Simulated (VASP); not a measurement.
MgC6: single point with PBE

Crystal: MgC6.

```xyz
7
Lattice="4.2647 0.0000 0.0000 -2.1323 3.6933 0.0000 0.0000 0.0000 7.9302" Properties=species:S:1:pos:R:3 pbc="T T T"
Mg    0.0000    0.0000    0.0000
C     1.4215    0.0000    3.9651
C     2.8432    0.0000    3.9651
C    -0.7108    1.2311    3.9651
C    -1.4216    2.4623    3.9651
C     1.4216    2.4623    3.9651
C     0.7108    1.2311    3.9651
```

```json
{
 "Program": "VASP 6.6.1",
 "Task": "single point",
 "Functional": "PBE",
 "Potentials or basis": "VASP PAW PBE potentials, release 64 (Mg, C)",
 "Cutoff": "520 eV",
 "k mesh": "6 × 6 × 4",
 "Occupations": "gaussian, width 0.2 eV",
 "Spin": "no spin polarisation",
 "Dipole correction": "no",
 "Further INCAR settings": "ALGO = Normal; EDIFF = 1e-07; NBANDS = 22"
}
```

| Item | Value |
| --- | --- |
| Pressure | 0.2 GPa |
| Largest force | 0.010 eV/Å |
| Band gap on the k mesh | zero (bands 13 and 14 overlap by 0.35 eV) |

Forces on the atoms (eV/Å):
```
Mg   0.000  0.000  0.000
C   -0.010  0.000  0.000
C    0.010  0.000  0.000
C    0.005 -0.009  0.000
C   -0.005  0.009  0.000
C    0.005  0.009  0.000
C   -0.005 -0.009  0.000
```

Stress tensor (GPa, compression positive):
```
 0.48  0.00  0.00
 0.00  0.48  0.00
 0.00  0.00 -0.22
```

Levels at points of the mesh, in eV from the Fermi level:
| k point | band 11 | band 12 | band 13 | band 14 | band 15 | band 16 |
| --- | --- | --- | --- | --- | --- | --- |
| (0.00, 0.00, 0.00) | -2.68 | -0.18 | -0.18 | -0.16 | -0.16 | 1.86 |
| (0.50, 0.00, 0.00) | -5.54 | -2.54 | -0.50 | 0.59 | 1.46 | 3.72 |
| (0.00, 0.00, 0.50) | -2.51 | -0.18 | -0.18 | -0.16 | -0.16 | 1.04 |
| (0.50, 0.00, 0.50) | -5.54 | -2.54 | -0.35 | 0.73 | 1.47 | 3.04 |

It took 45 s on 1 thread of Intel(R) Xeon(R) Platinum 8488C (Sapphire Rapids), on a shared host, peak memory 0.25 GiB.
